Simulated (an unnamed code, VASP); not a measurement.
Two plane-wave programs on InAs

File INCAR:

```
SYSTEM = InAs
ALGO = Normal
EDIFF = 1E-6
ENCUT = 500
GGA = PS
GGA_COMPAT = .False.
ISIF = 2
ISMEAR = 0
LASPH = .True.
LCHARG = .True.
LELF = .True.
LREAL = .False.
LVHAR = .True.
LWAVE = .False.
NBANDS = 16
NELM = 120
PREC = Accurate
SIGMA = 0.01
```

The input KPOINTS:

```
k-points
0
Gamma
  10 10 10
  0 0 0
```

File POSCAR:

```
InAs
1.0
    0.0266293040      3.0400818423      3.0134525383
    3.0400818423      0.0266293040      3.0134525383
    3.0667111463      3.0667111463      0.0000000000
In As
1 1
Direct
    0.0015710528      0.0015710528     -0.0015710528
    0.2484289472      0.2484289472      0.2515710528
```

Input for the unnamed code:

```yaml
crystal:
  lattice:
    - [0.026629304, 3.0400818423, 3.0134525383]
    - [3.0400818423, 0.026629304, 3.0134525383]
    - [3.0667111463, 3.0667111463, 0.0]
  atoms:
    - { symbol: In, position: [0.0015710528, 0.0015710528, -0.0015710528] }
    - { symbol: As, position: [0.2484289472, 0.2484289472, 0.2515710528] }
basis:
  ecutwfc: 600.0
kpoints:
  mp_grid: { grid: [10, 10, 10] }
  band_path:
    path:
      - [0.0, 0.0, 0.0]
      - [0.0, 0.0, 0.0]
      - [0.0, 0.0, 0.0]
      - [0.0, 0.0, 0.0]
      - [0.0, 0.0, 0.0]
      - [0.0, 0.0, 0.0]
      - [0.0, 0.0, 0.0]
      - [0.0, 0.0, 0.0]
      - [0.0, 0.0, 0.0]
      - [0.0, 0.0, 0.0]
      - [0.0, 0.0, 0.0]
      - [0.0, 0.0, 0.0]
      - [0.0, 0.0, 0.0]
      - [0.0, 0.0, 0.0]
      - [0.0, 0.0, 0.0]
      - [0.0, 0.0, 0.0]
      - [0.0, 0.0, 0.0]
      - [0.0, 0.0, 0.0]
      - [0.0, 0.0, 0.0]
      - [0.0, 0.0, 0.0]
      - [0.0, 0.0, 0.0]
      - [0.0, 0.0, 0.0]
      - [0.0, 0.0, 0.0]
      - [0.0, 0.0, 0.0]
      - [0.0, 0.0, 0.0]
      - [0.0, 0.0, 0.0]
      - [0.3, 0.3, 0.0]
      - [0.3166666667, 0.3166666667, 0.0]
      - [0.3333333333, 0.3333333333, 0.0]
      - [0.35, 0.35, 0.0]
      - [0.3666666667, 0.3666666667, 0.0]
      - [0.3833333333, 0.3833333333, 0.0]
      - [0.4, 0.4, 0.0]
      - [0.4166666667, 0.4166666667, 0.0]
      - [0.4333333333, 0.4333333333, 0.0]
      - [0.45, 0.45, 0.0]
      - [0.4666666667, 0.4666666667, 0.0]
      - [0.4833333333, 0.4833333333, 0.0]
      - [0.5, 0.5, 0.0]
      - [0.0, 0.3, 0.3]
      - [0.0, 0.3166666667, 0.3166666667]
      - [0.0, 0.3333333333, 0.3333333333]
      - [0.0, 0.35, 0.35]
      - [0.0, 0.3666666667, 0.3666666667]
      - [0.0, 0.3833333333, 0.3833333333]
      - [0.0, 0.4, 0.4]
      - [0.0, 0.4166666667, 0.4166666667]
      - [0.0, 0.4333333333, 0.4333333333]
      - [0.0, 0.45, 0.45]
      - [0.0, 0.4666666667, 0.4666666667]
      - [0.0, 0.4833333333, 0.4833333333]
      - [0.0, 0.5, 0.5]
      - [0.5, 0.5, 0.5]
      - [0.5, 0.5, 0.5]
      - [0.5, 0.5, 0.5]
      - [0.5, 0.5, 0.5]
      - [0.5, 0.5, 0.5]
      - [0.5, 0.5, 0.5]
      - [0.5, 0.5, 0.5]
      - [0.5, 0.5, 0.5]
      - [0.5, 0.5, 0.5]
      - [0.5, 0.5, 0.5]
      - [0.5, 0.5, 0.5]
      - [0.5, 0.5, 0.5]
      - [0.5, 0.5, 0.5]
      - [0.0, 0.5, 0.0]
      - [0.0, 0.5, 0.0]
      - [0.0, 0.5, 0.0]
      - [0.0, 0.5, 0.0]
      - [0.0, 0.5, 0.0]
      - [0.0, 0.5, 0.0]
      - [0.0, 0.5, 0.0]
      - [0.0, 0.5, 0.0]
      - [0.0, 0.5, 0.0]
      - [0.0, 0.5, 0.0]
      - [0.0, 0.5, 0.0]
      - [0.0, 0.5, 0.0]
      - [0.0, 0.5, 0.0]
    npoints: 1
hamiltonian:
  xc: pbesol
  pseudopotentials: { kind: paw, paw: { folder: soft_1 } }
scf:
  occupations: { method: gaussian, width: 0.01 }
  n_extra_bands: 5
output:
  eigenvalues: true
```

Alike in both runs: task single point; functional PBEsol; k mesh 10 × 10 × 10; occupations gaussian, width 0.01 eV; no spin polarisation.

|  | VASP | unnamed code |
| --- | --- | --- |
| version | VASP 6.6.1 | unnamed code |
| potentials or method | VASP PAW PBE potentials, release 64 (In_d, As) | scalar-relativistic, plane waves, PAW |
| plane-wave cutoff (eV) | 500 | 600 |
| valence electrons in the cell | 18 | 28 |

|  | VASP | unnamed code | unnamed code less VASP |
| --- | --- | --- | --- |
| gap on the k mesh at the Fermi level (eV) | 0.02 | 0.02 | 0.000 |
| least direct gap on the mesh (eV) | 0.02 | 0.02 | 0.000 |

VASP's potentials were made for PBE, not for PBEsol, and the unnamed code warns of the same on its side. The functional is the same, so the differences come from potentials, cutoffs and numerics. VASP's potentials hold 18 valence electrons a cell and the unnamed code's 28, so a difference there can come from the potentials and not from the codes.

Cost of the runs:

- unnamed code: 13 s of wall time on 3 threads of an Intel Xeon at 2.3 GHz, started by `dft run input.yaml --threads 3 --pin off --max-ram 6144MiB --backend cpu --events-out ev --progress --plain --runs-dir out`.

Each time is that of a single run on a shared host, so it is rough. A run may also have computed things that aren't shown. The unnamed code was a development build.
